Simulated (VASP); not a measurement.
Here is a VASP 6.6.1 calculation.

Contents of INCAR:

```
PREC = Accurate
ENCUT = 600
EDIFF = 1E-6
ISMEAR = 0
SIGMA = 0.1
LREAL = F
LASPH = T
NELM = 100
ALGO = Normal
ISIF = 3
LWAVE = F
LCHARG = F
GGA = PE
IBRION = 2
NSW = 80
EDIFFG = -0.025
```

Contents of KPOINTS:

```
regular mesh
0
Gamma
  4 4 4
```

POSCAR

```
LiF
1.0
    0.0380219806     -0.0134942663      3.9876270240
   -3.4330482449      3.3564004953      1.9515896128
   -3.3340516517     -3.2708981685      1.9737100340
Li F
4 4
Direct
    0.6441680514      0.2192312684      0.5069719948
    0.1666968026      0.4948424637      0.1888205004
    0.9047291622      0.4197419985      0.7816102672
    0.2845551580      0.7721008877      0.5266645507
    0.1421061414      0.2588628041      0.5159432441
    0.8077659954      0.7701404010      0.4590509933
    0.7151536318      0.5401461249      0.1972491781
    0.3348250572      0.5249340517      0.8236892714
```

Potentials or basis: VASP PAW PBE potentials, release 64 (Li_sv, F).

Run with:

```sh
$ cat potpaw_PBE.64/Li_sv/POTCAR potpaw_PBE.64/F/POTCAR > POTCAR
$ mpirun -np 1 vasp_std > vasp.out
```

(1) Estimate the relaxed cell.

(2) Predict the band gap on the k mesh.

Answers

(1) a = 4.020 Å, b = 5.078 Å, c = 5.076 Å, α = 78.98°, β = 66.68°, γ = 66.69°.

(2) 6.94 eV.

Caveat: the k points lie up to 0.46 Å⁻¹ apart in the final cell.

Cost: the PBE cell relaxation behind this (8 atoms in its input) took 7 min on one MPI rank of Intel Xeon 6975P-C (Granite Rapids). The host was shared, so the time is rough.
